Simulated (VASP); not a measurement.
Here is a VASP 6.6.1 calculation.

INCAR

```
PREC     = Accurate       # precision mode
ENCUT    = 500            # plane-wave cutoff, eV
EDIFF    = 1E-6           # SCF threshold, eV
ISMEAR   = 0              # smearing method
SIGMA    = 0.1            # smearing width, eV
LREAL    = False          # projectors in reciprocal space
LASPH    = True           # aspherical terms in the spheres
NELM     = 120            # most SCF steps
ALGO     = Normal         # electronic algorithm
ISIF     = 2              # what is computed and relaxed
LWAVE    = False          # write WAVECAR
LCHARG   = True           # write CHGCAR
GGA      = PE             # functional
LELF     = True           # ELF
LVHAR    = True         
NBANDS   = 41             # bands
GGA_COMPAT= False
```

File KPOINTS:

```
Automatic mesh
0
Gamma
  12 12 6
```

File POSCAR:

```
InS3
1.0
    5.5509769571      0.0000000000      0.0000000000
   -2.7754884786      4.8072870607      0.0000000000
    0.0000000000      0.0000000000      6.7840605248
In S
2 6
Direct
    0.3333333333      0.6666666667      0.2500000000
    0.6666666667      0.3333333333      0.7500000000
    0.8852731469      0.2210780369      0.2500000000
    0.6641951099      0.8852731469      0.7500000000
    0.7789219631      0.6641951099      0.2500000000
    0.1147268531      0.7789219631      0.7500000000
    0.3358048901      0.1147268531      0.2500000000
    0.2210780369      0.3358048901      0.7500000000
```

Potentials or basis: VASP PAW PBE potentials, release 64 (In_d, S).

Launch:

```console
$ cat potpaw_PBE.64/In_d/POTCAR potpaw_PBE.64/S/POTCAR > POTCAR
$ mpirun -np 1 vasp_std > vasp.out
```

Estimate the largest force.

0.010 eV/Å.

Predict the pressure.

-0.1 GPa.

Predict the band gap on the k mesh.

zero (bands 31 and 32 overlap by 2.75 eV).

Stress tensor (GPa, compression positive):
```
-0.15  0.00  0.00
 0.00 -0.15  0.00
 0.00  0.00  0.01
```

Caveat: spin-orbit coupling is left out, which moves the levels of the heavy elements.

Time and hardware: the PBE single point behind this (8 atoms in its input) took 23 min (wall time) on one MPI rank of Intel Xeon 8259CL. The host was shared, so the time is rough.
